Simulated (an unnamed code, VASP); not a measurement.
CdTe: VASP beside the unnamed code

The input INCAR:

```
PREC = Accurate
ENCUT = 500
EDIFF = 1E-6
ISMEAR = 0
SIGMA = 0.02
LREAL = F
LASPH = T
NELM = 120
ALGO = Normal
ISIF = 2
LWAVE = F
LCHARG = F
GGA = PE
NBANDS = 16
GGA_COMPAT = F
```

File KPOINTS:

```
Automatic mesh
0
Gamma
  10 10 10
```

File POSCAR:

```
CdTe
1.0
    0.0000000000      3.3094349698      3.3094349698
    3.3094349698      0.0000000000      3.3094349698
    3.3094349698      3.3094349698      0.0000000000
Cd Te
1 1
Direct
    0.0000000000      0.0000000000      0.0000000000
    0.2500000000      0.2500000000      0.2500000000
```

Input for the unnamed code:

```yaml
crystal:
  lattice:
    - [0.0, 3.3094349698, 3.3094349698]
    - [3.3094349698, 0.0, 3.3094349698]
    - [3.3094349698, 3.3094349698, 0.0]
  atoms:
    - { symbol: Cd, position: [0.0, 0.0, 0.0] }
    - { symbol: Te, position: [0.25, 0.25, 0.25] }
basis:
  ecutwfc: 420
kpoints:
  mp_grid: { grid: [10, 10, 10] }
  band_path:
    path:
      - [[0.0, 0.0, 0.0], [-0.5, -0.5, 0.0], [-0.375, -0.375, 0.25]]
      - [[-0.375, 0.0, 0.375], [0.0, 0.0, 0.0], [0.0, 0.0, 0.5], [-0.5, -0.25, 0.25], [-0.5, -0.5, 0.0]]
    npoints: 10
hamiltonian:
  xc: pbe
  pseudopotentials: { kind: paw, paw: { folder: soft_1 } }
scf:
  occupations: { method: gaussian, width: 0.02 }
  n_extra_bands: 7
output:
  forces: true
  stress: true
  eigenvalues: true
  write_density: true
  write_potential: true
  elf: true
  volumetric_format: npy
```

Alike in both runs: task single point; functional PBE; k mesh 10 × 10 × 10; occupations gaussian, width 0.02 eV; no spin polarisation.

|  | VASP | unnamed code |
| --- | --- | --- |
| version | VASP 6.6.1 | unnamed code |
| potentials or method | VASP PAW PBE potentials, release 64 (Cd, Te) | scalar-relativistic, plane waves, PAW |
| plane-wave cutoff (eV) | 500 | 420 |
| valence electrons in the cell | 18 | 36 |

|  | VASP | unnamed code | unnamed code less VASP |
| --- | --- | --- | --- |
| gap on the k mesh at the Fermi level (eV) | 0.58 | 0.58 | +0.001 |
| least direct gap on the mesh (eV) | 0.58 | 0.58 | +0.001 |
| pressure (GPa) | 0.1 | 0.0 | -0.10 |

The functional is the same, so the differences come from potentials, cutoffs and numerics. VASP's potentials hold 18 valence electrons a cell and the unnamed code's 36, so a difference there can come from the potentials and not from the codes.

Neither program's run includes spin-orbit coupling.

How long it took:

- unnamed code: 7.5 s of wall time on 2 threads of an Intel Xeon Platinum 8375C (Ice Lake), started by `dft run input.yaml --threads 2 --pin off --max-ram 5120MiB --backend cpu --events-out ev --progress --plain --runs-dir out`.

Each time is that of a single run on a shared host, so it is rough. A time includes anything else that the run computed. The unnamed code was a development build.
